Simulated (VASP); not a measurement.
Here is a VASP 6.6.1 calculation.

INCAR

```
PREC = Accurate ; ENCUT = 550
EDIFF = 1E-8 ; ISMEAR = 0
SIGMA = 0.01 ; LREAL = F
LASPH = T ; NELM = 120
ALGO = Normal ; ISIF = 2
LWAVE = F ; LCHARG = F
METAGGA = R2SCAN ; LMIXTAU = T
NBANDS = 11 ; IBRION = 6
NFREE = 2 ; POTIM = 0.015
NSW = 1 ; GGA_COMPAT = F
```

Contents of KPOINTS:

```
regular mesh
0
Gamma
  8 8 8
```

Contents of POSCAR:

```
AlP
1.0
    2.7021207219      2.7021207219      0.0000000000
   -2.7021207219      2.7021207219      0.0000000000
    0.0000000000      2.7021207219      2.7021207219
Al P
1 1
Direct
    0.0000000000      0.0000000000      0.0000000000
    0.7500000000      0.2500000000      0.5000000000
```

Potentials or basis: VASP PAW PBE potentials, release 64 (Al, P).

Run with:

```bash
$ cat potpaw_PBE.64/Al/POTCAR potpaw_PBE.64/P/POTCAR > POTCAR
$ mpirun -np 1 vasp_std > vasp.out
```

Question: Estimate the highest phonon frequency at Γ, LO-TO splitting left out.

Answer: 460 cm⁻¹.

Phonon frequencies in cm⁻¹ (negative: imaginary):
```tsv
q point	frequencies
(0.000, 0.000, 0.000)	-1 -1 -1 460 460 460
```

Caveat: the cell stands under pressure or tension, which shifts response properties.

Time and hardware: the r2SCAN phonon run behind this took 9.8 min of wall time on one MPI rank of Intel Xeon 6975P-C (Granite Rapids). The host was shared, so the time is rough.
